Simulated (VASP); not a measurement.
Runs of VASP 6.6.1 on Cs. The structure is that of space group Fm-3m (No. 225), or close to it. The cells are those of the table. This isn't the form of Cs at room conditions, which is bcc.

| cell | k mesh | gap on the mesh (eV) | pressure (GPa) |
| --- | --- | --- | --- |
| a = 5.584 Å, angles 60.0°, 1 atom | 10 × 10 × 10 | none | -0.2 |
| a = 5.236 Å, angles 60.0°, 1 atom | 10 × 10 × 10 | none | 0.2 |
| a = 5.384 Å, angles 60.0°, 1 atom | 10 × 10 × 10 | none | 0.0 |
| a = 5.311 Å, angles 60.0°, 1 atom | 10 × 10 × 10 | none | 0.1 |
| a = 5.455 Å, angles 60.0°, 1 atom | 10 × 10 × 10 | none | (a) |
| a = 4.998 Å, angles 60.0°, 1 atom | 12 × 12 × 12 | none | (b) |
| a = 5.576 Å, angles 60.0°, 1 atom | 10 × 10 × 10 | none | -0.2 |
| a = 5.080 Å, angles 60.0°, 1 atom | 12 × 12 × 12 | none | 0.4 |
| a = 5.159 Å, angles 60.0°, 1 atom | 10 × 10 × 10 | none | 0.3 |

Alike in all rows: task single point; level PBEsol; potentials or basis VASP PAW PBE potentials, release 64 (Cs_sv); no spin polarisation; cutoff (eV) 500; smearing gaussian 0.05 eV.

Problem. Fill in the values left out.

Solution. (a) -0.1; (b) 0.6.

Caveats: the PAW data sets were made with another functional, which shifts forces and pressure a little; spin-orbit coupling is left out, which moves the levels of the heavy elements.

A k mesh can miss the band edges, and the runs leave out spin-orbit coupling on Cs.

A gap of «none» marks levels without a gap at the run's occupations.

Run times: 9 timed runs behind this (PBEsol single point) took 56 to 81 s of wall time each (median 59 s), on one MPI rank of AMD EPYC 7R13. Launch command: `mpirun -np 1 vasp_std > vasp.out`. The hosts were shared with other jobs, which can slow a run.
